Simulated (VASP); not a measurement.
Write the native input for VASP 6.6.1 that does the following.

| Item | Value |
| --- | --- |
| Task | electric field gradients |
| Functional | PBE |
| Potentials or basis | VASP PAW PBE potentials, release 64 (Ga_d) |
| Cutoff | 400 eV |
| k mesh | 14 × 14 × 16 |
| Occupations | fermi-dirac, width 0.05 eV |
| Spin | no spin polarisation |
| Dipole correction | no |
| Further INCAR settings | ALGO = Normal; EDIFF = 1e-08; NBANDS = 12; ISYM = 0 |

The structure of Ga lies in POSCAR:

```
Ga
1.0
   -1.4086644861      1.4086644861      2.2364053700
    1.4086644861     -1.4086644861      2.2364053700
    1.4086644861      1.4086644861     -2.2364053700
Ga
1
Direct
    0.0000000000      0.0000000000      0.0000000000
```

The input as run:

INCAR

```
PREC     = Accurate       # precision mode
ENCUT    = 400            # plane-wave cutoff, eV
EDIFF    = 1E-8           # SCF threshold, eV
ISMEAR   = -1             # smearing method
SIGMA    = 0.05           # smearing width, eV
LREAL    = F              # projectors in reciprocal space
LASPH    = T              # aspherical terms in the spheres
NELM     = 120            # most SCF steps
ALGO     = Normal         # electronic algorithm
ISIF     = 2              # what is computed and relaxed
LWAVE    = F              # write WAVECAR
LCHARG   = F              # write CHGCAR
GGA      = PE             # functional
LEFG     = T            
ISYM     = 0            
NBANDS   = 12             # bands
GGA_COMPAT= F
```

KPOINTS

```
Automatic mesh
0
Gamma
  14 14 16
```

Potentials or basis: VASP PAW PBE potentials, release 64 (Ga_d).

Command:

```console
$ cat potpaw_PBE.64/Ga_d/POTCAR > POTCAR
$ mpirun -np 1 vasp_std > vasp.out
```

Results of the run:

The pressure is 3.3 GPa and the band gap on the k mesh is zero (an odd number of electrons rules out a gap without spin polarisation). The largest electric field gradient by atom is Ga +19.9 V/Å².

Caveat: the cell stands under pressure; without QUAD_EFG the Cq values of the log hold for a quadrupole moment of 1 mb, not for the nuclei.

Run time: 4.1 min on 1 thread of Oxide Virtual Turin-like Processor, with other jobs on the host, peak memory 0.28 GiB.
